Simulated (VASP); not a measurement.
Runs of VASP 6.6.1 on HfC. The structure is that of space group Fm-3m (No. 225), or close to it. The cells are those of the table. 

| level | cell | k mesh | screening parameter | gap on the mesh (eV) | pressure (GPa) |
| --- | --- | --- | --- | --- | --- |
| PBE0 | a = 3.331 Å, angles 60.0°, 2 atoms | 6 × 6 × 6 | - | none | (a) |
| PBE0 | a = 3.288 Å, angles 60.0°, 2 atoms | 8 × 8 × 8 | - | none | -4.3 |
| HSE06 | a = 3.331 Å, angles 60.0°, 2 atoms | 6 × 6 × 6 | 0.2079 1/Å | none | -12.8 |
| HSE06 | a = 3.288 Å, angles 60.0°, 2 atoms | 8 × 8 × 8 | 0.2079 1/Å | none | -4.2 |

Alike in all rows: task single point; potentials or basis VASP PAW PBE potentials, release 64 (Hf_pv, C); no spin polarisation; cutoff (eV) 520; smearing fermi-dirac 0.05 eV.

Q: Estimate the missing entries.

A: (a) -13.3.

Caveats: some runs use coarse meshes; the PAW data sets were made with another functional, which shifts forces and pressure a little; spin-orbit coupling is left out, which moves the levels of the heavy elements; the cell stands under tension (at least some runs).

A k mesh can miss the band edges, and the runs leave out spin-orbit coupling on Hf.

A gap of «none» marks levels without a gap at the run's occupations.

Wall times with 2 atoms in the input: PBE0 single point (2 runs), 30 to 31 min each; HSE06 single point (2 runs), 32 to 40 min each. They ran on 1 to 2 MPI ranks of Intel Xeon Platinum 8259CL (Skylake/Cascade Lake) or Intel Xeon Platinum 8488C (Sapphire Rapids). The times give a sense of scale, and aren't a controlled comparison. The hosts were shared with other jobs.
